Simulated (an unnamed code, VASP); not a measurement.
Cd4O3: VASP beside the unnamed code

```
CELL_PARAMETERS angstrom
-2.34089 2.34089 4.72045
2.34089 -2.34089 4.72045
2.34089 2.34089 -4.72045
ATOMIC_POSITIONS crystal
Cd 0.26016 0.26016 0.00000
Cd 0.50000 0.00000 0.50000
Cd 0.00000 0.50000 0.50000
Cd 0.73984 0.73984 0.00000
O 0.75000 0.25000 0.50000
O 0.25000 0.75000 0.50000
O 0.50000 0.50000 0.00000
```

Change from the starting cell: species swapped into the Hf4N3 type (I4/mmm, No. 139).

Alike in both runs: task relaxation of cell and atoms; functional PBE; k mesh 5 × 5 × 5; occupations gaussian, width 0.2 eV; no spin polarisation.

|  | VASP | unnamed code |
| --- | --- | --- |
| version | VASP 6.6.1 | unnamed code |
| potentials or method | VASP PAW PBE potentials, release 64 (Cd, O) | scalar-relativistic, plane waves, PAW |
| plane-wave cutoff (eV) | 600 | 420 |
| valence electrons in the cell | 66 | 98 |

```csv
,VASP,unnamed code,unnamed code less VASP
"gap on the k mesh at the Fermi level, each at its own relaxed structure (eV)",none,none,-
relaxed volume (Å³/atom),15.51,15.32,-0.186
relaxed length of the cell vector where the two differ most in proportion (Å),5.826,5.796,-0.0304
```

A gap of «none» marks a metal or a gap that the smearing closes. VASP's potentials hold 66 valence electrons a cell and the unnamed code's 98, so a difference there can come from the potentials and not from the codes.

The k mesh is coarse, so the values compare programs but aren't converged.

How long it took:

|  | VASP | unnamed code |
| --- | --- | --- |
| wall time | not given | 27 s |
| run on | 1 core | 1 thread |
| processor | virtual AMD Turin | Arm Neoverse V2 |
| launch command | `mpirun -np 1 vasp_std > vasp.out` | `dft run input.yaml --threads 1 --pin off --max-ram 2560MiB --backend cpu --events-out ev --progress --plain --runs-dir out` |

Each run was timed once on a shared host, so it is rough. The unnamed code's time covers its whole relaxation, of 5 steps. The unnamed code was a development build. These times show the scale of the cost.
